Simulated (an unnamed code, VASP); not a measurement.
CoPtO2 in VASP and in the unnamed code

```
Co Pt O
1.0
     1.38457    0.79938    5.87167
    -1.38457    0.79938    5.87167
     0.00000   -1.59877    5.87167
Co Pt O
1 1 2
Direct
  0.50000 0.50000 0.50000
  0.00000 0.00000 0.00000
  0.88765 0.88765 0.88765
  0.11235 0.11235 0.11235
```

Change from the starting cell: strain -0.030 along x and y, -0.015 along z, atoms carried along.

Alike in both runs: task single point; functional PBE; k mesh 18 × 18 × 18; occupations gaussian, width 0.15 eV; no spin polarisation.

```csv
,VASP,unnamed code
version,VASP 6.6.1,unnamed code
potentials or method,"VASP PAW PBE potentials, release 64 (Co, Pt, O)","scalar-relativistic, plane waves, PAW"
plane-wave cutoff (eV),520,420
valence electrons in the cell,31,47
```

|  | VASP | unnamed code | unnamed code less VASP |
| --- | --- | --- | --- |
| gap on the k mesh at the Fermi level (eV) | none | none | - |
| pressure (GPa) | 21.4 | 21.2 | -0.16 |
| traceless stress, the component that is largest in VASP (GPa) | -0.26 | -0.77 | -0.514 |
| rms of the force components (eV/Å) | 0.160 | 0.157 | -0.0037 |

Atom by atom the forces differ by 0.004 eV/Å (rms over components). A gap of «none» marks a metal or a gap that the smearing closes. The functional is the same, so the differences come from potentials, cutoffs and numerics. VASP's potentials hold 31 valence electrons a cell and the unnamed code's 47, so a difference there can come from the potentials and not from the codes.

Spin-orbit coupling is off throughout.

How long it took:

- unnamed code: 40 s of wall time on 2 threads of an Intel Xeon at 2.5 GHz (Skylake/Cascade Lake), started by `dft run input.yaml --threads 2 --pin off --max-ram 5120MiB --backend cpu --events-out ev --progress --plain --runs-dir out`.

Each time is that of a single run on a host shared with other jobs, which can slow it. A run may also have computed things that aren't shown. The unnamed code was a development build. These times show the scale of the cost.
